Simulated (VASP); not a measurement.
A run of VASP 6.6.1 is set up as follows.

Contents of INCAR:

```
SYSTEM = Au
ALGO = Fast
EDIFF = 1E-6
ENCUT = 520
GGA = PS
ISIF = 2
ISMEAR = 0
LASPH = .TRUE.
LCHARG = .FALSE.
LREAL = .FALSE.
LWAVE = .FALSE.
NBANDS = 18
NELM = 100
PREC = Accurate
SIGMA = 0.15
```

KPOINTS

```
k-points
0
G
  16 16 12
  0 0 0
```

The input POSCAR:

```
Au
1.0
    0.0000000000     -2.0455000000     -2.0455000000
    0.0000000000      2.0455000000     -2.0455000000
    4.0910000000      0.0000000000      0.0000000000
Au
2
Direct
    0.4827155517      0.5000000000      0.5000000000
    0.0172844483      0.0000000000      0.0000000000
```

Potentials or basis: VASP PAW PBE potentials, release 64 (Au).

The run is started by

```bash
$ cat potpaw_PBE.64/Au/POTCAR > POTCAR
$ mpirun -np 1 vasp_std > vasp.out
```

Problem. What does it give for the pressure?

Solution. -0.9 GPa.

Problem. What does it give for the band gap on the k mesh?

Solution. Zero (bands 11 and 12 overlap by 7.24 eV).

Problem. What does it give for the largest force?

Solution. 0.261 eV/Å.

Stress tensor (GPa, compression positive):
```
-0.83  0.00  0.00
 0.00 -0.96 -0.28
 0.00 -0.28 -0.96
```

Caveat: the cell differs from its parent crystal (atoms displaced along a vibrational mode); the PAW data sets were made with another functional, which shifts forces and pressure a little; spin-orbit coupling is left out, which moves the levels of the heavy elements.

Cost: the PBEsol single point behind this (2 atoms in its input) took 87 s on one MPI rank of Intel Xeon 6975P-C (Granite Rapids). The host was shared, so the time is rough.
